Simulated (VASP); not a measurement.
# AlAs (F-43m) in VASP: further runs

The runs below take AlAs through single point, with PBE.

All numbers are computed with VASP 6.6.1; they aren't measurements. Logs are shortened: lines on timing, memory, paths and dates and some standing lists are left out, and cuts for length are marked.

## 1. The cell of the first run

It takes space group F-43m (No. 216, cubic). Conventional cell: a = 5.584 Å, b = 5.584 Å, c = 5.584 Å, α = 90.00°, β = 90.00°, γ = 90.00°. Within 3.2 Å of Al (site symmetry -43m) lie 4 As at 2.42 Å. As (site symmetry -43m) has 4 Al at 2.42 Å within 3.2 Å.

## 2. Single point, PBE (the cell strained)

File INCAR:

```
  ALGO = Normal
  EDIFF = 1E-6
  ENCUT = 500
  GGA = PE
  GGA_COMPAT = False
  ISIF = 2
  ISMEAR = 0
  LASPH = True
  LCHARG = False
  LREAL = False
  LWAVE = False
  NBANDS = 11
  NELM = 120
  PREC = Accurate
  SIGMA = 0.05
```

File KPOINTS:

```
k-points
0
Gamma
  8 8 8
```

File POSCAR:

```
AlAs
1.0
    0.0000000000      2.7920919508      2.7920919508
    2.7920919508      0.0000000000      2.7920919508
    2.7920919508      2.7920919508      0.0000000000
Al As
1 1
Direct
    0.0000000000      0.0000000000      0.0000000000
    0.7500000000      0.7500000000      0.7500000000
```

Potentials or basis: VASP PAW PBE potentials, release 64 (Al, As).

The run is started by

```
cat potpaw_PBE.64/Al/POTCAR potpaw_PBE.64/As/POTCAR > POTCAR
mpirun -np 1 vasp_std > vasp.out
```

OUTCAR:

```text
EDIFF = 1E-6
   ENCUT = 500
   GGA = PE
   ISIF = 2
   ISMEAR = 0
   LASPH = True
   LREAL = False
   NELM = 120
   PREC = Accurate

 ion  position               nearest neighbor table
   1  0.000  0.000  0.000-   2 2.42   2 2.42   2 2.42   2 2.42
   2  0.750  0.750  0.750-   1 2.42   1 2.42   1 2.42   1 2.42

  LATTYP: Found a face centered cubic cell.
 ALAT       =     5.5841839016

  Lattice vectors:

 A1 = (   0.0000000000,   2.7920919508,   2.7920919508)
 A2 = (   2.7920919508,   0.0000000000,   2.7920919508)
 A3 = (   2.7920919508,   2.7920919508,   0.0000000000)

Analysis of symmetry for initial positions (statically):
=====================================================================
 Subroutine PRICEL returns:
 Original cell was already a primitive cell.

 Routine SETGRP: Setting up the symmetry group for a
 face centered cubic supercell.

 Subroutine GETGRP returns: Found 24 space group operations
 (whereof 24 operations were pure point group operations)
 out of a pool of 48 trial point group operations.

The static configuration has the point symmetry T_d .

Analysis of symmetry for dynamics (positions and initial velocities):
=====================================================================
 Subroutine PRICEL returns:
 Original cell was already a primitive cell.

 Routine SETGRP: Setting up the symmetry group for a
 face centered cubic supercell.

 Subroutine GETGRP returns: Found 24 space group operations
 (whereof 24 operations were pure point group operations)
 out of a pool of 48 trial point group operations.

The dynamic configuration has the point symmetry T_d .

 Subroutine INISYM returns: Found 24 space group operations
 (whereof 24 operations are pure point group operations),
 and found     1 'primitive' translations

----------------------------------------------------------------------------------------

                                     Primitive cell

  volume of cell :      43.5331

  direct lattice vectors                    reciprocal lattice vectors
     0.000000000  2.792091951  2.792091951    -0.179077197  0.179077197  0.179077197
     2.792091951  0.000000000  2.792091951     0.179077197 -0.179077197  0.179077197
     2.792091951  2.792091951  0.000000000     0.179077197  0.179077197 -0.179077197

  length of vectors
     3.948614304  3.948614304  3.948614304     0.310170803  0.310170803  0.310170803

  position of ions in fractional coordinates (direct lattice)
     0.000000000  0.000000000  0.000000000
     0.750000000  0.750000000  0.750000000

  ion indices of the primitive-cell ions
[... 79 lines left out ...]
   IBRION =     -1    ionic relax: 0-MD 1-quasi-New 2-CG
   NFREE  =      0    steps in history (QN), initial steepest desc. (CG)
   ISIF   =      2    stress and relaxation
   ISYM   =      2    0-nonsym 1-usesym 2-fastsym
   POTIM  = 0.5000    time-step for ionic-motion
   TEBEG  =    0.0;   TEEND  =   0.0 temperature during run
   PSTRESS=    0.0 pullay stress
   NELECT =       8.0000    total number of electrons
   NUPDOWN=      -1.0000    fix difference up-down
   EMIN   =  10.00;   EMAX   =-10.00  energy-range for DOS
   EFERMI =   0.00;   METHOD = LEGACY
   ISMEAR =     0;   SIGMA  =   0.05  broadening in eV -4-tet -1-fermi 0-gaus
   EFERMI_NEDOS =   21; number of points for ismear=-14 and -15
   IALGO  =     38    algorithm
   IMIX   =      4    mixing-type and parameters
     AMIX     =   0.40;   BMIX     =  1.00
     AMIX_MAG =   1.60;   BMIX_MAG =  1.00
  volume/ion in A,a.u.               =      21.77       146.89
  Fermi-wavevector in a.u.,A,eV,Ry     =   0.930747  1.758857 11.786598  0.866291
  Thomas-Fermi vector in A             =   2.057168
   LORBIT       =      0    0 simple, 1 ext, 2 COOP (PROOUT), +10 PAW based schemes
   GGA     = PE    functional components
   LHFCALC =     F    Hartree Fock is set to
   AEXX    =    0.0000 exact exchange contribution
   IVDW    =     0    specifies the selected vdW correction
   LEPSILON=     F    determine dielectric tensor
   LRPA    =     F    only Hartree local field effects (RPA)
 non-spin polarized calculation
 Gauss-broadening in eV      SIGMA  =   0.05
  energy-cutoff  :      500.00
  volume of cell :       43.53
 maximum number of plane-waves:      1124
 NGX is ok and might be reduce to    30
   NGX = 15   NGY = 15   NGZ = 15

 number of electron       8.0000001 magnetization

 Free energy of the ion-electron system (eV)
  ---------------------------------------------------
  ext. energy  EPLUGINS =         0.00000000
  ---------------------------------------------------
  free energy    TOTEN  =        -9.32270090 eV

  energy without entropy =       -9.32270090  energy(sigma->0) =       -9.32270090

 E-fermi :   4.4575     XC(G=0):  -9.2019

 val. band max:        4.2441611649   @ k =   0.0000   0.0000   0.0000
 cond. band min:       5.6042997381   @ k =   0.5000   0.5000   0.0000
 fundamental gap:      1.3601385732
 Fermi energy:         4.4575343619

 k-point     1 :       0.0000    0.0000    0.0000
  band No.  band energies     occupation
      1      -7.8558      2.00000
      2       4.2442      2.00000
      3       4.2442      2.00000
      4       4.2442      2.00000
      5       6.6351      0.00000
      6       8.6015      0.00000
      7       8.6015      0.00000
      8       8.6015      0.00000
      9      13.3356      0.00000
     10      13.3356      0.00000
     11      13.3404      0.00000
[... 309 lines left out ...]
 k-point    24 :      -0.3750    0.2500    0.1250
  band No.  band energies     occupation
      1      -6.0565      2.00000
      2      -1.1740      2.00000
      3       1.4494      2.00000
      4       2.6308      2.00000
      5       8.0011      0.00000
      6       8.5395      0.00000
      7      11.0891      0.00000
      8      12.0517      0.00000
      9      12.7768      0.00000
     10      15.4290      0.00000
     11      16.8060      0.00000

 [... further k-points ...]
[... 5 lines left out ...]
  --------------------------------------------------------------------------------------
  -------------------------------------------------------------------------------------
  Total        1.7071918      1.7071918      1.7071918     -0.0000000      0.0000000      0.0000000
  in kB       62.8309676     62.8309676     62.8309676     -0.0000000      0.0000000      0.0000000
  external PRESSURE =      62.8309676 kB  Pullay stress =       0.0000000 kB

 VOLUME and BASIS-vectors are now :
 -----------------------------------------------------------------------------
  energy-cutoff  :      500.00
  volume of cell :       43.53
      direct lattice vectors                 reciprocal lattice vectors
     0.000000000  2.792091951  2.792091951    -0.179077197  0.179077197  0.179077197
     2.792091951  0.000000000  2.792091951     0.179077197 -0.179077197  0.179077197
     2.792091951  2.792091951  0.000000000     0.179077197  0.179077197 -0.179077197

 POSITION                                       TOTAL-FORCE (eV/Angst)
 -----------------------------------------------------------------------------------
      0.00000      0.00000      0.00000         0.000000      0.000000      0.000000
      4.18814      4.18814      4.18814        -0.000000     -0.000000     -0.000000
 -----------------------------------------------------------------------------------
    total drift:                               -0.000000     -0.000000     -0.000000

  FREE ENERGIE OF THE ION-ELECTRON SYSTEM (eV)
  ---------------------------------------------------
  free  energy   TOTEN  =        -9.3227009040 eV

  energy  without entropy=       -9.3227009040  energy(sigma->0) =       -9.32270090
```

OSZICAR:

```text
N       E                     dE             d eps       ncg     rms          rms(c)
DAV:   1     0.144278805406E+02    0.14428E+02   -0.29348E+03   638   0.523E+02
DAV:   2    -0.856719413988E+01   -0.22995E+02   -0.22210E+02   811   0.866E+01
DAV:   3    -0.954793074665E+01   -0.98074E+00   -0.97837E+00   811   0.180E+01
DAV:   4    -0.955612053977E+01   -0.81898E-02   -0.81891E-02   716   0.198E+00
DAV:   5    -0.955627985302E+01   -0.15931E-03   -0.15931E-03   801   0.268E-01    0.335E+00
DAV:   6    -0.935954578500E+01    0.19673E+00   -0.32339E-01   692   0.210E+00    0.195E+00
DAV:   7    -0.932191285319E+01    0.37633E-01   -0.17672E-01   724   0.167E+00    0.691E-01
DAV:   8    -0.932246436011E+01   -0.55151E-03   -0.11152E-02   706   0.505E-01    0.106E-01
DAV:   9    -0.932258427020E+01   -0.11991E-03   -0.38448E-04   775   0.115E-01    0.572E-02
DAV:  10    -0.932269718052E+01   -0.11291E-03   -0.14579E-04   700   0.654E-02    0.698E-03
DAV:  11    -0.932270117003E+01   -0.39895E-05   -0.16874E-05   774   0.186E-02    0.617E-03
DAV:  12    -0.932270090403E+01    0.26600E-06   -0.21253E-06   719   0.679E-03
   1 F= -.93227009E+01 E0= -.93227009E+01  d E =-.203795E-11
```

Wall time 8.6 s (1 thread of Intel Xeon 6975P-C (Granite Rapids), shared host); peak memory 0.16 GiB.

Results:

```
Free energy            : -9.3227 eV
Pressure               : 6.3 GPa
Band gap on the k mesh : 1.36 eV (least direct gap 2.39 eV)
```

Caveat: the cell differs from its parent crystal (the cell strained); the cell stands under pressure.

## 3. Single point, PBE (the cell strained)

File INCAR:

```
  PREC = Accurate
  ENCUT = 500
  EDIFF = 1E-6
  ISMEAR = 0
  SIGMA = 0.05
  LREAL = F
  LASPH = T
  NELM = 120
  ALGO = Normal
  ISIF = 2
  LWAVE = F
  LCHARG = F
  GGA = PE
  NBANDS = 11
  GGA_COMPAT = F
```

File KPOINTS:

```
Automatic mesh
0
Gamma
  8 8 8
```

File POSCAR:

```
AlAs
1.0
    0.0000000000      2.8399154745      2.8399154745
    2.8399154745      0.0000000000      2.8399154745
    2.8399154745      2.8399154745      0.0000000000
Al As
1 1
Direct
    0.0000000000      0.0000000000      0.0000000000
    0.7500000000      0.7500000000      0.7500000000
```

Potentials or basis: VASP PAW PBE potentials, release 64 (Al, As).

The run is started by

```
cat potpaw_PBE.64/Al/POTCAR potpaw_PBE.64/As/POTCAR > POTCAR
mpirun -np 1 vasp_std > vasp.out
```

OUTCAR:

```text
PREC = Accurate
   ENCUT = 500
   EDIFF = 1E-6
   ISMEAR = 0
   LREAL = F
   LASPH = T
   NELM = 120
   ISIF = 2
   GGA = PE

 ion  position               nearest neighbor table
   1  0.000  0.000  0.000-   2 2.46   2 2.46   2 2.46   2 2.46
   2  0.750  0.750  0.750-   1 2.46   1 2.46   1 2.46   1 2.46

  LATTYP: Found a face centered cubic cell.
 ALAT       =     5.6798309490

  Lattice vectors:

 A1 = (   0.0000000000,   2.8399154745,   2.8399154745)
 A2 = (   2.8399154745,   0.0000000000,   2.8399154745)
 A3 = (   2.8399154745,   2.8399154745,   0.0000000000)

Analysis of symmetry for initial positions (statically):
=====================================================================
 Subroutine PRICEL returns:
 Original cell was already a primitive cell.

 Routine SETGRP: Setting up the symmetry group for a
 face centered cubic supercell.

 Subroutine GETGRP returns: Found 24 space group operations
 (whereof 24 operations were pure point group operations)
 out of a pool of 48 trial point group operations.

The static configuration has the point symmetry T_d .

Analysis of symmetry for dynamics (positions and initial velocities):
=====================================================================
 Subroutine PRICEL returns:
 Original cell was already a primitive cell.

 Routine SETGRP: Setting up the symmetry group for a
 face centered cubic supercell.

 Subroutine GETGRP returns: Found 24 space group operations
 (whereof 24 operations were pure point group operations)
 out of a pool of 48 trial point group operations.

The dynamic configuration has the point symmetry T_d .

 Subroutine INISYM returns: Found 24 space group operations
 (whereof 24 operations are pure point group operations),
 and found     1 'primitive' translations

----------------------------------------------------------------------------------------

                                     Primitive cell

  volume of cell :      45.8085

[... 111 lines left out ...]
  Thomas-Fermi vector in A             =   2.039773
   LORBIT       =      0    0 simple, 1 ext, 2 COOP (PROOUT), +10 PAW based schemes
   GGA     = PE    functional components
   LHFCALC =     F    Hartree Fock is set to
   AEXX    =    0.0000 exact exchange contribution
   IVDW    =     0    specifies the selected vdW correction
   LEPSILON=     F    determine dielectric tensor
   LRPA    =     F    only Hartree local field effects (RPA)
 non-spin polarized calculation
 Gauss-broadening in eV      SIGMA  =   0.05
  energy-cutoff  :      500.00
  volume of cell :       45.81
 maximum number of plane-waves:      1211
 NGX is ok and might be reduce to    30
   NGX = 15   NGY = 15   NGZ = 15

 number of electron       7.9999999 magnetization

 Free energy of the ion-electron system (eV)
  ---------------------------------------------------
  ext. energy  EPLUGINS =         0.00000000
  ---------------------------------------------------
  free energy    TOTEN  =        -9.38019103 eV

  energy without entropy =       -9.38019103  energy(sigma->0) =       -9.38019103

 E-fermi :   4.0156     XC(G=0):  -9.0024

 val. band max:        3.8041873859   @ k =   0.0000   0.0000   0.0000
 cond. band min:       5.2563330137   @ k =   0.5000   0.5000   0.0000
 fundamental gap:      1.4521456278
 Fermi energy:         4.0155945749

 k-point     1 :       0.0000    0.0000    0.0000
  band No.  band energies     occupation
      1      -8.0045      2.00000
      2       3.8042      2.00000
      3       3.8042      2.00000
      4       3.8042      2.00000
      5       5.7853      0.00000
      6       8.0742      0.00000
      7       8.0742      0.00000
      8       8.0742      0.00000
      9      12.6208      0.00000
     10      12.7959      0.00000
     11      12.7959      0.00000
[... 309 lines left out ...]
 k-point    24 :      -0.3750    0.2500    0.1250
  band No.  band energies     occupation
      1      -6.3483      2.00000
      2      -1.4206      2.00000
      3       1.1391      2.00000
      4       2.2789      2.00000
      5       7.4499      0.00000
      6       8.0390      0.00000
      7      10.4447      0.00000
      8      11.4084      0.00000
      9      12.1238      0.00000
     10      14.7750      0.00000
     11      16.0423      0.00000

 [... further k-points ...]
[... 5 lines left out ...]
  --------------------------------------------------------------------------------------
  -------------------------------------------------------------------------------------
  Total        0.5699433      0.5699433      0.5699433      0.0000000      0.0000000      0.0000000
  in kB       19.9340696     19.9340696     19.9340696      0.0000000      0.0000000      0.0000000
  external PRESSURE =      19.9340696 kB  Pullay stress =       0.0000000 kB

 VOLUME and BASIS-vectors are now :
 -----------------------------------------------------------------------------
  energy-cutoff  :      500.00
  volume of cell :       45.81
      direct lattice vectors                 reciprocal lattice vectors
     0.000000000  2.839915475  2.839915475    -0.176061578  0.176061578  0.176061578
     2.839915475  0.000000000  2.839915475     0.176061578 -0.176061578  0.176061578
     2.839915475  2.839915475  0.000000000     0.176061578  0.176061578 -0.176061578

 POSITION                                       TOTAL-FORCE (eV/Angst)
 -----------------------------------------------------------------------------------
      0.00000      0.00000      0.00000         0.000000      0.000000      0.000000
      4.25987      4.25987      4.25987        -0.000000     -0.000000     -0.000000
 -----------------------------------------------------------------------------------
    total drift:                                0.000000      0.000000      0.000000

  FREE ENERGIE OF THE ION-ELECTRON SYSTEM (eV)
  ---------------------------------------------------
  free  energy   TOTEN  =        -9.3801910331 eV

  energy  without entropy=       -9.3801910330  energy(sigma->0) =       -9.38019103
```

OSZICAR:

```text
N       E                     dE             d eps       ncg     rms          rms(c)
DAV:   1     0.135008588863E+02    0.13501E+02   -0.28708E+03   638   0.521E+02
DAV:   2    -0.869179081309E+01   -0.22193E+02   -0.20481E+02   846   0.855E+01
DAV:   3    -0.959345578220E+01   -0.90166E+00   -0.90033E+00   792   0.175E+01
DAV:   4    -0.960054810120E+01   -0.70923E-02   -0.70916E-02   763   0.184E+00
DAV:   5    -0.960068430529E+01   -0.13620E-03   -0.13620E-03   771   0.244E-01    0.319E+00
DAV:   6    -0.941192572517E+01    0.18876E+00   -0.33629E-01   701   0.209E+00    0.185E+00
DAV:   7    -0.937935250531E+01    0.32573E-01   -0.16638E-01   731   0.160E+00    0.678E-01
DAV:   8    -0.937994012007E+01   -0.58761E-03   -0.11161E-02   707   0.493E-01    0.109E-01
DAV:   9    -0.938005340125E+01   -0.11328E-03   -0.40951E-04   764   0.116E-01    0.615E-02
DAV:  10    -0.938018759946E+01   -0.13420E-03   -0.18080E-04   711   0.718E-02    0.697E-03
DAV:  11    -0.938019113519E+01   -0.35357E-05   -0.20344E-05   751   0.192E-02    0.589E-03
DAV:  12    -0.938019103305E+01    0.10214E-06   -0.19198E-06   733   0.675E-03
   1 F= -.93801910E+01 E0= -.93801910E+01  d E =-.284622E-11
```

Run time: 8.5 s. Hardware: 1 thread of Intel Xeon 6975P-C (Granite Rapids), shared host; peak memory 0.17 GiB.

What came out:

- Free energy: -9.3802 eV
- Pressure: 2.0 GPa
- Band gap on the k mesh: 1.45 eV (least direct gap 1.98 eV)

Caveat: the cell differs from its parent crystal (the cell strained). A k mesh can miss the band edges.

(Continued in part 2 of 2.)
